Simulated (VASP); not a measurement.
Write the native input for VASP 6.6.1 that does the following.

```
Task                   : single point
Functional             : PBEsol
Potentials or basis    : VASP PAW PBE potentials, release 64 (B, As)
Cutoff                 : 420 eV
k mesh                 : 12 × 12 × 1
Occupations            : gaussian, width 0.04 eV
Spin                   : no spin polarisation
Dipole correction      : yes
Further INCAR settings : ALGO = Normal; EDIFF = 1e-06; NBANDS = 11; NELMDL = -8
```

The structure of BAs lies in POSCAR:

```
BAs
1.0
    3.3565409011      0.0000000000      0.0000000000
   -1.6782704506      2.9068496892      0.0000000000
    0.0000000000      0.0000000000     21.6800000000
B As
1 1
Direct
    0.3333333333      0.6666666667      0.6607085661
    0.0000000000      0.0000000000      0.6584804241
```

These files were run (other wordings do the same):

INCAR

```
PREC = Accurate
ENCUT = 420
EDIFF = 1E-6
ISMEAR = 0
SIGMA = 0.04
LREAL = F
LASPH = T
NELM = 120
ALGO = Normal
ISIF = 2
LWAVE = F
LCHARG = F
LDIPOL = T
IDIPOL = 3
DIPOL = 0.5 0.5 0.660
GGA = PS
NBANDS = 11
GGA_COMPAT = F
NELMDL = -8
```

KPOINTS

```
regular mesh
0
Gamma
  12 12 1
```

Potentials or basis: VASP PAW PBE potentials, release 64 (B, As).

Command:

```bash
$ cat potpaw_PBE.64/B/POTCAR potpaw_PBE.64/As/POTCAR > POTCAR
$ mpirun -np 1 vasp_std > vasp.out
```

Results of the run:

```yaml
Largest_force: 0.062 eV/Å
Band_gap_on_the_k_mesh: 0.74 eV
```

Caveat: semilocal functionals underestimate gaps, and a narrow one can read as zero; the PAW data sets were made with another functional, which shifts forces and pressure a little.

It took 30 s on 1 thread of Intel Xeon 8481C, on a shared host, peak memory 0.28 GiB.
